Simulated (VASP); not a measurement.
# Cr (Fd-3m) in VASP: further runs

Cr is run at these levels: PBE; tasks: single point.

Program: VASP 6.6.1. These are calculated values, not measurements. Logs are shortened: lines on timing, memory, paths and dates and some standing lists are left out, and cuts for length are marked.

## 1. The cell of the first run

It takes space group Fd-3m (No. 227, cubic). Conventional cell: a = 4.887 Å, b = 4.887 Å, c = 4.887 Å, α = 90.00°, β = 90.00°, γ = 90.00°. Within 2.8 Å of Cr (site symmetry -43m) lie 4 Cr at 2.12 Å.

## 2. Single point, PBE (volume scaled by 0.88)

Contents of INCAR:

```
PREC = Accurate ; ENCUT = 520
EDIFF = 1E-6 ; ISMEAR = -1
SIGMA = 0.1 ; LREAL = False
LASPH = True ; NELM = 100
ALGO = Normal ; ISIF = 2
LWAVE = False ; LCHARG = False
GGA = PE ; NBANDS = 19
```

Contents of KPOINTS:

```
regular mesh
0
Gamma
  12 12 12
```

Contents of POSCAR:

```
Cr
1.0
    0.0000000000      2.4435361623      2.4435361623
    2.4435361623      0.0000000000      2.4435361623
    2.4435361623      2.4435361623      0.0000000000
Cr
2
Direct
    0.1250000000      0.1250000000      0.1250000000
    0.8750000000      0.8750000000      0.8750000000
```

Potentials or basis: VASP PAW PBE potentials, release 64 (Cr_pv).

On the command line:

```bash
> cat potpaw_PBE.64/Cr_pv/POTCAR > POTCAR
> mpirun -np 1 vasp_std > vasp.out
```

OUTCAR:

```text
PREC = Accurate
   ENCUT = 520
   EDIFF = 1E-6
   ISMEAR = -1
   LREAL = False
   LASPH = True
   NELM = 100
   ISIF = 2
   GGA = PE

 ion  position               nearest neighbor table
   1  0.125  0.125  0.125-   2 2.12   2 2.12   2 2.12   2 2.12
   2  0.875  0.875  0.875-   1 2.12   1 2.12   1 2.12   1 2.12

  LATTYP: Found a face centered cubic cell.
 ALAT       =     4.8870723246

  Lattice vectors:

 A1 = (   0.0000000000,   2.4435361623,   2.4435361623)
 A2 = (   2.4435361623,   0.0000000000,   2.4435361623)
 A3 = (   2.4435361623,   2.4435361623,   0.0000000000)

Analysis of symmetry for initial positions (statically):
=====================================================================
 Subroutine PRICEL returns:
 Original cell was already a primitive cell.

 Routine SETGRP: Setting up the symmetry group for a
 face centered cubic supercell.

 Subroutine GETGRP returns: Found 48 space group operations
 (whereof 12 operations were pure point group operations)
 out of a pool of 48 trial point group operations.

The static configuration has the point symmetry D_3d.
 The point group associated with its full space group is O_h .

Analysis of symmetry for dynamics (positions and initial velocities):
=====================================================================
 Subroutine PRICEL returns:
 Original cell was already a primitive cell.

 Routine SETGRP: Setting up the symmetry group for a
 face centered cubic supercell.

 Subroutine GETGRP returns: Found 48 space group operations
 (whereof 12 operations were pure point group operations)
 out of a pool of 48 trial point group operations.

The dynamic configuration has the point symmetry D_3d.
 The point group associated with its full space group is O_h .

 Subroutine INISYM returns: Found 48 space group operations
 (whereof 12 operations are pure point group operations),
 and found     1 'primitive' translations

----------------------------------------------------------------------------------------

                                     Primitive cell

  volume of cell :      29.1801

  direct lattice vectors                    reciprocal lattice vectors
     0.000000000  2.443536162  2.443536162    -0.204621486  0.204621486  0.204621486
     2.443536162  0.000000000  2.443536162     0.204621486 -0.204621486  0.204621486
     2.443536162  2.443536162  0.000000000     0.204621486  0.204621486 -0.204621486

  length of vectors
     3.455681981  3.455681981  3.455681981     0.354414810  0.354414810  0.354414810

  position of ions in fractional coordinates (direct lattice)
     0.125000000  0.125000000  0.125000000
     0.875000000  0.875000000  0.875000000

  ion indices of the primitive-cell ions
   primitive index   ion index
                 1           1
                 2           2

----------------------------------------------------------------------------------------

 KPOINTS: regular mesh

Automatic generation of k-mesh.
 Grid dimensions read from file:
 generate k-points for:   12   12   12

 Generating k-lattice:

  Cartesian coordinates                     Fractional coordinates (reciprocal lattice)
    -0.017051790  0.017051790  0.017051790     0.083333333  0.000000000  0.000000000
     0.017051790 -0.017051790  0.017051790     0.000000000  0.083333333  0.000000000
     0.017051790  0.017051790 -0.017051790     0.000000000  0.000000000  0.083333333

  Length of vectors
     0.029534567  0.029534567  0.029534567

  Shift w.r.t. Gamma in fractional coordinates (k-lattice)
     0.000000000  0.000000000  0.000000000

 Subroutine IBZKPT returns following result:
 ===========================================

 Found     72 irreducible k-points:

 Following reciprocal coordinates:
            Coordinates               Weight
  0.000000  0.000000  0.000000      1.000000
  0.083333  0.000000  0.000000      8.000000
  0.166667  0.000000  0.000000      8.000000
  0.250000  0.000000  0.000000      8.000000
  0.333333  0.000000  0.000000      8.000000
  0.416667  0.000000  0.000000      8.000000
[... 16 lines left out ...]
  0.500000  0.166667  0.000000     24.000000
 -0.416667  0.166667  0.000000     24.000000
 [... further k-points ...]
   k-points           NKPTS =     72   k-points in BZ     NKDIM =     72   number of bands    NBANDS=     19
   number of dos      NEDOS =    301   number of ions     NIONS =      2
   total plane-waves  NPLWV =  21952
   dimension x,y,z NGX =    28 NGY =   28 NGZ =   28
   dimension x,y,z NGXF=    56 NGYF=   56 NGZF=   56
   ions per type =               2
   NGX,Y,Z   is equivalent  to a cutoff of  13.47, 13.47, 13.47 a.u.
   NGXF,Y,Z  is equivalent  to a cutoff of  26.94, 26.94, 26.94 a.u.
 SYSTEM =  unknown system
   PREC   = accura    normal or accurate (medium, high low for compatibility)
   ISTART =      0    job   : 0-new  1-cont  2-samecut
   ICHARG =      2    charge: 1-file 2-atom 10-const
   ISPIN  =      1    spin polarized calculation?
   LNONCOLLINEAR =      F non collinear calculations
   LSORBIT =      F    spin-orbit coupling
   LASPH  =      T    aspherical Exc in radial PAW
   ENCUT  =  520.0 eV  38.22 Ry    6.18 a.u.   6.43  6.43  6.43*2*pi/ulx,y,z
   NELM   =    100;   NELMIN=  2; NELMDL= -5     # of ELM steps
   EDIFF  = 0.1E-05   stopping-criterion for ELM
   LREAL  =      F    real-space projection
   EDIFFG = 0.1E-04   stopping-criterion for IOM
   NSW    =      0    number of steps for IOM
   IBRION =     -1    ionic relax: 0-MD 1-quasi-New 2-CG
   NFREE  =      0    steps in history (QN), initial steepest desc. (CG)
   ISIF   =      2    stress and relaxation
   ISYM   =      2    0-nonsym 1-usesym 2-fastsym
   POTIM  = 0.5000    time-step for ionic-motion
   TEBEG  =    0.0;   TEEND  =   0.0 temperature during run
   PSTRESS=    0.0 pullay stress
   NELECT =      24.0000    total number of electrons
   NUPDOWN=      -1.0000    fix difference up-down
   EMIN   =  10.00;   EMAX   =-10.00  energy-range for DOS
   EFERMI =   0.00;   METHOD = LEGACY
   ISMEAR =    -1;   SIGMA  =   0.10  broadening in eV -4-tet -1-fermi 0-gaus
   EFERMI_NEDOS =   21; number of points for ismear=-14 and -15
   IALGO  =     38    algorithm
   IMIX   =      4    mixing-type and parameters
     AMIX     =   0.40;   BMIX     =  1.00
     AMIX_MAG =   1.60;   BMIX_MAG =  1.00
  volume/ion in A,a.u.               =      14.59        98.46
  Fermi-wavevector in a.u.,A,eV,Ry     =   1.533851  2.898558 32.010407  2.352699
  Thomas-Fermi vector in A             =   2.640861
   LORBIT       =      0    0 simple, 1 ext, 2 COOP (PROOUT), +10 PAW based schemes
   GGA     = PE    functional components
   LHFCALC =     F    Hartree Fock is set to
   AEXX    =    0.0000 exact exchange contribution
   IVDW    =     0    specifies the selected vdW correction
   LEPSILON=     F    determine dielectric tensor
   LRPA    =     F    only Hartree local field effects (RPA)
 non-spin polarized calculation
  energy-cutoff  :      520.00
  volume of cell :       29.18
 maximum number of plane-waves:       817
 NGX is ok and might be reduce to    28
   NGX = 13   NGY = 13   NGZ = 13

 number of electron      23.9999993 magnetization

 Free energy of the ion-electron system (eV)
  ---------------------------------------------------
  ext. energy  EPLUGINS =         0.00000000
  ---------------------------------------------------
  free energy    TOTEN  =       -14.58703697 eV

  energy without entropy =      -14.47245198  energy(sigma->0) =      -14.52974447

 E-fermi :   7.6796     XC(G=0): -11.9607

 val. band max:        7.6642723442   @ k =  -0.2500   0.4167   0.1667
 cond. band min:       7.6976398969   @ k =   0.3333   0.1667   0.0833
 fundamental gap:      0.0333675526
 Fermi energy:         7.6796201329

 k-point     1 :       0.0000    0.0000    0.0000
  band No.  band energies     occupation
      1     -35.1302      2.00000
      2     -35.1302      2.00000
      3     -35.1302      2.00000
      4     -34.0327      2.00000
      5     -34.0327      2.00000
      6     -34.0327      2.00000
[... 11 lines left out ...]
     18      16.1800      0.00000
     19      16.1831      0.00000

 k-point     2 :       0.0833    0.0000    0.0000
  band No.  band energies     occupation
      1     -35.1407      2.00000
      2     -35.1407      2.00000
      3     -35.1316      2.00000
      4     -34.0335      2.00000
      5     -34.0219      2.00000
      6     -34.0219      2.00000
[... 11 lines left out ...]
     18      16.1800      0.00000
     19      16.1830      0.00000

 k-point     3 :       0.1667    0.0000    0.0000
  band No.  band energies     occupation
      1     -35.1683      2.00000
      2     -35.1683      2.00000
      3     -35.1356      2.00000
      4     -34.0351      2.00000
      5     -33.9935      2.00000
      6     -33.9935      2.00000
[... 11 lines left out ...]
     18      16.1800      0.00000
     19      16.1829      0.00000

 k-point     4 :       0.2500    0.0000    0.0000
  band No.  band energies     occupation
      1     -35.2038      2.00000
      2     -35.2038      2.00000
      3     -35.1422      2.00000
      4     -34.0360      2.00000
      5     -33.9568      2.00000
      6     -33.9568      2.00000
[... 11 lines left out ...]
     18      16.1801      0.00000
     19      16.3347      0.00000

 k-point     5 :       0.3333    0.0000    0.0000
  band No.  band energies     occupation
      1     -35.2374      2.00000
      2     -35.2374      2.00000
      3     -35.1500      2.00000
      4     -34.0354      2.00000
      5     -33.9220      2.00000
      6     -33.9220      2.00000
[... 11 lines left out ...]
     18      14.4452      0.00000
     19      16.1821      0.00000
[... 334 lines left out ...]
      2     -35.2811      2.00000
      3     -35.0054      2.00000
      4     -34.1751      2.00000
      5     -33.8779      2.00000
      6     -33.8683      2.00000
[... 11 lines left out ...]
     18      15.6544      0.00000
     19      16.1810      0.00000

 k-point    22 :       0.4167    0.1667    0.0000
  band No.  band energies     occupation
      1     -35.3397      2.00000
      2     -35.3022      2.00000
      3     -34.9880      2.00000
      4     -34.1930      2.00000
      5     -33.8559      2.00000
      6     -33.8294      2.00000
[... 11 lines left out ...]
     18      13.8037      0.00000
     19      16.1825      0.00000

 k-point    23 :       0.5000    0.1667    0.0000
  band No.  band energies     occupation
      1     -35.3710      2.00000
      2     -35.3074      2.00000
      3     -34.9813      2.00000
      4     -34.1989      2.00000
      5     -33.8502      2.00000
      6     -33.8016      2.00000
[... 11 lines left out ...]
     18      12.4692      0.00000
     19      16.1826      0.00000

 k-point    24 :      -0.4167    0.1667    0.0000
  band No.  band energies     occupation
      1     -35.3826      2.00000
      2     -35.2957      2.00000
      3     -34.9884      2.00000
      4     -34.1906      2.00000
      5     -33.8619      2.00000
      6     -33.7914      2.00000
[... 11 lines left out ...]
     18      12.3024      0.00000
     19      16.1825      0.00000

 [... further k-points ...]
[... 5 lines left out ...]
  --------------------------------------------------------------------------------------
  -------------------------------------------------------------------------------------
  Total        3.1758823      3.1758823      3.1758823      0.0000000      0.0000000     -0.0000000
  in kB      174.3767894    174.3767894    174.3767894      0.0000000      0.0000000     -0.0000000
  external PRESSURE =     174.3767894 kB  Pullay stress =       0.0000000 kB

 VOLUME and BASIS-vectors are now :
 -----------------------------------------------------------------------------
  energy-cutoff  :      520.00
  volume of cell :       29.18
      direct lattice vectors                 reciprocal lattice vectors
     0.000000000  2.443536162  2.443536162    -0.204621486  0.204621486  0.204621486
     2.443536162  0.000000000  2.443536162     0.204621486 -0.204621486  0.204621486
     2.443536162  2.443536162  0.000000000     0.204621486  0.204621486 -0.204621486

 POSITION                                       TOTAL-FORCE (eV/Angst)
 -----------------------------------------------------------------------------------
      0.61088      0.61088      0.61088        -0.000000     -0.000000     -0.000000
      4.27619      4.27619      4.27619         0.000000      0.000000      0.000000
 -----------------------------------------------------------------------------------
    total drift:                                0.000000     -0.000000     -0.000000

  FREE ENERGIE OF THE ION-ELECTRON SYSTEM (eV)
  ---------------------------------------------------
  free  energy   TOTEN  =       -14.5870369655 eV

  energy  without entropy=      -14.4724519759  energy(sigma->0) =      -14.52974447
```

Wall time 29 s (1 thread of Intel Xeon Platinum 8259CL at 2.50GHz (Skylake/Cascade Lake), shared host); peak memory 0.17 GiB.

Results:

```
Free energy            : -14.5870 eV
Pressure               : 17.4 GPa
Band gap on the k mesh : zero (band 12 reaches 8.01 eV, above the bottom of band 13 at 7.36 eV)
```

Caveat: the run has no spin polarisation.

(Continued in part 2 of 2.)
